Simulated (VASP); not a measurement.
# Zn36HO36 (a cell with a defect) in VASP: a series of runs

Runs on Zn36HO36 (a cell with a defect). Level: PBE. Tasks: single point.

Program: VASP 6.6.1. These are calculated values, not measurements. Logs are shortened: lines on timing, memory, paths and dates and some standing lists are left out, and cuts for length are marked.

**1. The cell of the first run**

The cell holds a defect, 73 atoms: a = 9.840 Å, b = 9.840 Å, c = 10.588 Å, α = 90.00°, β = 90.00°, γ = 120.00°.

**2. Single point, PBE**

INCAR reads:

```
PREC     = Accurate       # precision mode
ENCUT    = 520            # plane-wave cutoff, eV
EDIFF    = 1E-6           # SCF threshold, eV
ISMEAR   = -1             # smearing method
SIGMA    = 0.01           # smearing width, eV
LREAL    = Auto         
LASPH    = True           # aspherical terms in the spheres
NELM     = 120            # most SCF steps
ALGO     = Normal         # electronic algorithm
ISIF     = 2              # what is computed and relaxed
LWAVE    = False          # write WAVECAR
LCHARG   = False          # write CHGCAR
GGA      = PE             # functional
NBANDS   = 366            # bands
NELECT   = 648.0        
GGA_COMPAT= False
```

KPOINTS reads:

```
Automatic mesh
0
Gamma
  1 1 1
```

POSCAR reads:

```
Zn36HO36
1.0
    9.8397449300      0.0000000000      0.0000000000
   -4.9198724600      8.5214690700      0.0000000000
    0.0000000000      0.0000000000     10.5880969800
Zn O H
36 36 1
Direct
    0.2212240512      0.1088258365      0.2495935771
    0.1157421047      0.2240248699      0.0003644659
    0.2228390420      0.1096346173      0.7491799532
    0.1110251482      0.2199268676      0.4983217485
    0.2192119373      0.4411641900      0.2506166127
    0.1101267928      0.5532750235      0.0004866786
    0.2210662616      0.4425274526      0.7490466904
    0.1096232038      0.5530335159      0.4997886787
    0.2191912963      0.7744766713      0.2506402241
    0.1157553295      0.8881425184      0.0003634270
    0.2210838296      0.7749644980      0.7490606683
    0.1110208490      0.8875180955      0.4983315708
    0.5550055940      0.1101923849      0.2505856345
    0.4449172028      0.2206447016     -0.0000441061
    0.5575417694      0.1121605902      0.7495566970
    0.4433735855      0.2199069180      0.5000329153
    0.5550018370      0.4412597134      0.2505758122
    0.4370222507      0.5376491967      0.0036694035
    0.5575289060      0.4417834494      0.7495437580
    0.4410159277      0.5473888319      0.4990653193
    0.5513119571      0.7738881578      0.2629800242
    0.4371044063      0.8957569331      0.0037409933
    0.5583277797      0.7773485940      0.7178993557
    0.4410169576      0.8900426602      0.4990718360
    0.8863803375      0.1079181292      0.2486109643
    0.7786082402      0.2223881803      0.0006161636
    0.8924669793      0.1148711557      0.7467047209
    0.7777469234      0.2211143389      0.4984640781
    0.8879692047      0.4422018045      0.2494139414
    0.7785973943      0.5526677339      0.0006225859
    0.8892819730      0.4428561518      0.7491338637
    0.7777451367      0.5530697772      0.4984571836
    0.8863818535      0.7748937355      0.2486184255
    0.8136083629      0.9050264616     -0.0050007098
    0.8924672758      0.7740388360      0.7467308823
    0.7838868857      0.8901543780      0.4986198190
    0.2220521312      0.1092325739      0.4382906587
    0.1092499746      0.2192650099      0.1886436254
    0.2227871437      0.1096100910      0.9386761397
    0.1134102769      0.2216860713      0.6875381869
    0.2211764316      0.4424235973      0.4393578949
    0.1101553883      0.5532824166      0.1887630047
    0.2232473542      0.4445481136      0.9381059711
    0.1115454232      0.5539933269      0.6888506040
    0.2211726066      0.7751875816      0.4393831119
    0.1092320288      0.8864203975      0.1886399420
    0.2232577481      0.7751219826      0.9381158879
    0.1134032629      0.8881307833      0.6875509370
    0.5552840353      0.1098287152      0.4393891564
    0.4432733481      0.2198639677      0.1884687120
    0.5569133553      0.1106572109      0.9386279724
    0.4448417270      0.2206315583      0.6891064574
    0.5552900989      0.4418937591      0.4393753673
    0.4437917689      0.5542964436      0.1926553000
    0.5568765463      0.4426458594      0.9386076666
    0.4451914829      0.5534465902      0.6910180379
    0.5556481238      0.7760239397      0.4490609605
    0.4437758035      0.8859416068      0.1927459678
    0.5618868139      0.7791205889      0.9722286280
    0.4452026860      0.8881303139      0.6910243657
    0.8885732238      0.1093706956      0.4377096289
    0.7764359966      0.2197744291      0.1887491212
    0.8943867017      0.1169634005      0.9361024005
    0.7780113988      0.2209942892      0.6876624774
    0.8886619526      0.4425506880      0.4381573959
    0.7764272809      0.5530965332      0.1887606436
    0.8894510195      0.4429485068      0.9380977544
    0.7780029612      0.5534618458      0.6876741886
    0.8885786727      0.7756297589      0.4377152957
    0.7720415215      0.8842332159      0.1851371407
    0.8944080792      0.7738833464      0.9361135451
    0.7822407238      0.8893285815      0.6910091600
    0.5875359572      0.7917644182      0.0632095646
```

Potentials or basis: VASP PAW PBE potentials, release 64 (Zn, O, H).

The run is started by

```bash
cat potpaw_PBE.64/Zn/POTCAR potpaw_PBE.64/O/POTCAR potpaw_PBE.64/H/POTCAR > POTCAR
mpirun -np 1 vasp_gam > vasp.out
```

OUTCAR:

```text
PREC = Accurate
   ENCUT = 520
   EDIFF = 1E-6
   ISMEAR = -1
   LREAL = Auto
   LASPH = True
   NELM = 120
   ISIF = 2
   GGA = PE
   NELECT = 648.0

 ion  position               nearest neighbor table
   1  0.221  0.109  0.250-  37 2.00  50 2.00  46 2.00  38 2.00
   2  0.116  0.224  0.000-  43 1.99  38 1.99  39 2.00  63 2.01
   3  0.223  0.110  0.749-  52 2.00  40 2.00  48 2.00  39 2.01
   4  0.111  0.220  0.498-  37 1.99  41 2.00  61 2.00  40 2.00
   5  0.219  0.441  0.251-  42 2.00  41 2.00  38 2.00  54 2.01
   6  0.110  0.553  0.000-  67 1.99  42 1.99  47 2.00  43 2.00
[... 11 lines left out ...]
  18  0.437  0.538  0.004-  43 1.95  55 1.96  54 2.01  59 2.08
  19  0.558  0.442  0.750-  68 1.99  52 1.99  55 2.00  56 2.01
  20  0.441  0.547  0.499-  53 1.98  41 1.98  57 2.02  56 2.03  23 3.03
  21  0.551  0.774  0.263-  57 1.97  58 2.01  54 2.01  70 2.05
  22  0.437  0.896  0.004-  47 1.95  51 1.96  58 2.01  59 2.08
  23  0.558  0.777  0.718-  56 1.93  60 1.93  72 1.93  36 3.01  20 3.03  24 3.03
  24  0.441  0.890  0.499-  49 1.98  45 1.98  57 2.02  60 2.03  23 3.03
  25  0.886  0.108  0.249-  62 1.99  61 2.00  38 2.00  70 2.02
  26  0.779  0.222  0.001-  62 1.99  67 1.99  51 2.00  63 2.01
  27  0.892  0.115  0.747-  64 1.98  40 1.98  63 2.01  72 2.01
  28  0.778  0.221  0.498-  65 1.99  49 2.00  61 2.00  64 2.00
  29  0.888  0.442  0.249-  65 2.00  42 2.00  62 2.00  66 2.00
  30  0.779  0.553  0.001-  66 1.99  67 1.99  55 2.00  71 2.01
  31  0.889  0.443  0.749-  44 2.00  64 2.00  68 2.00  67 2.00
  32  0.778  0.553  0.498-  65 1.99  53 2.00  69 2.00  68 2.00
  33  0.886  0.775  0.249-  66 1.99  69 2.00  46 2.00  70 2.02
  34  0.814  0.905  0.995-  71 1.93  63 1.93  70 2.04  59 2.16
  35  0.892  0.774  0.747-  68 1.98  48 1.98  71 2.01  72 2.01
  36  0.784  0.890  0.499-  69 1.98  61 1.98  57 2.01  72 2.04  23 3.01
  37  0.222  0.109  0.438-  12 1.99   4 1.99  16 2.00   1 2.00
  38  0.109  0.219  0.189-   2 1.99   5 2.00   1 2.00  25 2.00
  39  0.223  0.110  0.939-   2 2.00  10 2.00  14 2.00   3 2.01
  40  0.113  0.222  0.688-  27 1.98   7 1.99   3 2.00   4 2.00
[... 30 lines left out ...]
  71  0.894  0.774  0.936-  34 1.93  35 2.01  10 2.01  30 2.01
  72  0.782  0.889  0.691-  23 1.93  35 2.01  27 2.01  36 2.04
  73  0.588  0.792  0.063-  59 0.99

  LATTYP: Found a hexagonal cell.
 ALAT       =     9.8397449300
 C/A-ratio  =     1.0760540091

  Lattice vectors:

 A1 = (   9.8397449300,   0.0000000000,   0.0000000000)
 A2 = (  -4.9198724600,   8.5214690700,   0.0000000000)
 A3 = (   0.0000000000,   0.0000000000,  10.5880969800)

Analysis of symmetry for initial positions (statically):
=====================================================================
 Subroutine PRICEL returns:
[... 248 lines left out ...]
   ISYM   =      2    0-nonsym 1-usesym 2-fastsym
   POTIM  = 0.5000    time-step for ionic-motion
   TEBEG  =    0.0;   TEEND  =   0.0 temperature during run
   PSTRESS=    0.0 pullay stress
   NELECT =     648.0000    total number of electrons
   NUPDOWN=      -1.0000    fix difference up-down
   EMIN   =  10.00;   EMAX   =-10.00  energy-range for DOS
   EFERMI =   0.00;   METHOD = LEGACY
   ISMEAR =    -1;   SIGMA  =   0.01  broadening in eV -4-tet -1-fermi 0-gaus
   EFERMI_NEDOS =   21; number of points for ismear=-14 and -15
   IALGO  =     38    algorithm
   IMIX   =      4    mixing-type and parameters
     AMIX     =   0.40;   BMIX     =  1.00
     AMIX_MAG =   1.60;   BMIX_MAG =  1.00
  volume/ion in A,a.u.               =      12.16        82.07
  Fermi-wavevector in a.u.,A,eV,Ry     =   1.473990  2.785436 29.560635  2.172645
  Thomas-Fermi vector in A             =   2.588816
   LORBIT       =      0    0 simple, 1 ext, 2 COOP (PROOUT), +10 PAW based schemes
   GGA     = PE    functional components
   LHFCALC =     F    Hartree Fock is set to
   AEXX    =    0.0000 exact exchange contribution
   IVDW    =     0    specifies the selected vdW correction
   LEPSILON=     F    determine dielectric tensor
   LRPA    =     F    only Hartree local field effects (RPA)
 non-spin polarized calculation
  energy-cutoff  :      520.00
  volume of cell :      887.80
 maximum number of plane-waves:     11978
 NGX is ok and might be reduce to    80
   NGX = 37   NGY = 37   NGZ = 39

 number of electron     648.0000123 magnetization

 Free energy of the ion-electron system (eV)
  ---------------------------------------------------
  ext. energy  EPLUGINS =         0.00000000
  ---------------------------------------------------
  free energy    TOTEN  =      -324.17591643 eV

  energy without entropy =     -324.17591643  energy(sigma->0) =     -324.17591643

 E-fermi :   1.2906     XC(G=0): -10.6994

 val. band max:        0.9713424211   @ k =   0.0000   0.0000   0.0000
 cond. band min:       1.6625430450   @ k =   0.0000   0.0000   0.0000
 fundamental gap:      0.6912006239
 Fermi energy:         1.2906379786

 k-point     1 :       0.0000    0.0000    0.0000
  band No.  band energies     occupation
      1     -18.5526      2.00000
      2     -16.8624      2.00000
      3     -16.5923      2.00000
      4     -16.5457      2.00000
      5     -16.5033      2.00000
      6     -16.4831      2.00000
[... 328 lines left out ...]
    335       5.9586      0.00000
    336       5.9960      0.00000
 [bands above 336 left out]

------------------------ aborting loop because EDIFF is reached ----------------------------------------

  FORCE on cell =-STRESS in cart. coord.  units (eV):
  Direction    XX          YY          ZZ          XY          YZ          ZX
  --------------------------------------------------------------------------------------
  -------------------------------------------------------------------------------------
  Total        6.2486913      6.1111275      0.0067687      0.1328865     -0.3808379     -0.6695686
  in kB       11.2767364     11.0284811      0.0122151      0.2398144     -0.6872813     -1.2083407
  external PRESSURE =       7.4391442 kB  Pullay stress =       0.0000000 kB

 VOLUME and BASIS-vectors are now :
 -----------------------------------------------------------------------------
  energy-cutoff  :      520.00
  volume of cell :      887.80
      direct lattice vectors                 reciprocal lattice vectors
     9.839744930  0.000000000  0.000000000     0.101628651  0.058675329  0.000000000
    -4.919872460  8.521469070  0.000000000     0.000000000  0.117350658  0.000000000
     0.000000000  0.000000000 10.588096980     0.000000000  0.000000000  0.094445678

 POSITION                                       TOTAL-FORCE (eV/Angst)
 -----------------------------------------------------------------------------------
      1.64138      0.92736      2.64272         0.003327      0.003015      0.000186
      0.03670      1.90902      0.00386         0.000120     -0.002689     -0.001672
      1.65329      0.93425      7.93239        -0.000782     -0.000927      0.001070
      0.01045      1.87410      5.27628        -0.001979      0.000084      0.003998
     -0.01348      3.75937      2.65355         0.005705      0.003217     -0.002089
     -1.63842      4.71472      0.00515        -0.000018     -0.000937     -0.005374
[... 65 lines left out ...]
      3.32167      7.57839      7.31647         0.021723      0.014552     -0.002765
      1.88582      6.74700      0.66927        -0.030137     -0.015817      0.098603
 -----------------------------------------------------------------------------------
    total drift:                                0.015892      0.004324     -0.011197

  FREE ENERGIE OF THE ION-ELECTRON SYSTEM (eV)
  ---------------------------------------------------
  free  energy   TOTEN  =      -324.1759164266 eV

  energy  without entropy=     -324.1759164266  energy(sigma->0) =     -324.17591643
```

Run time: 14 min. Hardware: 1 thread of AMD EPYC 7R43 (Zen 3), shared host; peak memory 0.97 GiB.

What came out:

```
Free energy   : -324.1759 eV
Largest force : 0.146 eV/Å
```

Forces in eV/Å, atoms in the order of the input:
```
Zn   0.003  0.003  0.000
Zn   0.000 -0.003 -0.002
Zn  -0.001 -0.001  0.001
Zn  -0.002  0.000  0.004
Zn   0.006  0.003 -0.002
Zn   0.000 -0.001 -0.005
Zn   0.001  0.000 -0.002
Zn   0.003 -0.001  0.000
Zn   0.005  0.002 -0.002
Zn  -0.002  0.002 -0.002
Zn   0.002  0.003 -0.002
Zn  -0.002 -0.001  0.005
Zn   0.003  0.002 -0.001
Zn  -0.001  0.002 -0.002
Zn   0.001 -0.004 -0.002
Zn   0.000  0.000  0.000
Zn   0.001  0.001 -0.001
Zn  -0.004 -0.012 -0.012
Zn  -0.002  0.002 -0.001
Zn   0.000  0.010  0.007
Zn   0.019  0.010 -0.016
Zn  -0.015  0.002 -0.012
Zn   0.004  0.004  0.053
Zn   0.009 -0.004  0.008
Zn   0.006  0.001  0.004
Zn  -0.001 -0.001 -0.005
Zn   0.000 -0.016  0.006
Zn   0.004 -0.001  0.003
Zn   0.001 -0.001  0.001
Zn  -0.003 -0.001 -0.004
Zn  -0.001 -0.001  0.001
Zn   0.000  0.004  0.004
Zn   0.002  0.005  0.004
Zn   0.001  0.001  0.061
Zn  -0.014  0.007  0.004
Zn  -0.003 -0.002  0.010
O    0.003  0.004 -0.002
O    0.004  0.009  0.003
O    0.000  0.001 -0.001
O    0.000  0.001  0.000
O   -0.003  0.001  0.001
O    0.007  0.000  0.003
O   -0.020  0.002 -0.010
O    0.000 -0.005 -0.003
O    0.002 -0.003 -0.005
O    0.008  0.001  0.002
O   -0.010 -0.012 -0.008
O    0.001  0.005  0.001
O    0.003  0.006 -0.001
O    0.006 -0.001  0.006
O    0.007  0.011 -0.006
O    0.002 -0.002 -0.001
O    0.003  0.000 -0.002
O    0.003  0.016 -0.005
O    0.012 -0.002 -0.005
O   -0.001 -0.025  0.002
O   -0.002 -0.002  0.011
O    0.019 -0.007 -0.011
O   -0.032 -0.019 -0.141
O   -0.021  0.014  0.001
O   -0.003  0.013  0.000
O   -0.004  0.000  0.006
O   -0.014  0.019 -0.003
O   -0.002  0.000  0.000
O    0.003 -0.003 -0.001
O    0.001 -0.002  0.001
O    0.000 -0.006 -0.003
O    0.000 -0.004 -0.002
O    0.011 -0.004 -0.001
O   -0.005 -0.002 -0.020
O    0.010 -0.019 -0.002
O    0.022  0.015 -0.003
H   -0.030 -0.016  0.099
```

Caveat: the k points lie up to 0.74 Å⁻¹ apart; the cell carries a net charge on a neutralising background, which shifts energy and pressure; the cell is charged against a uniform background, so pressure and absolute levels hang on convention.

(Part 1 of 2 ends here.)
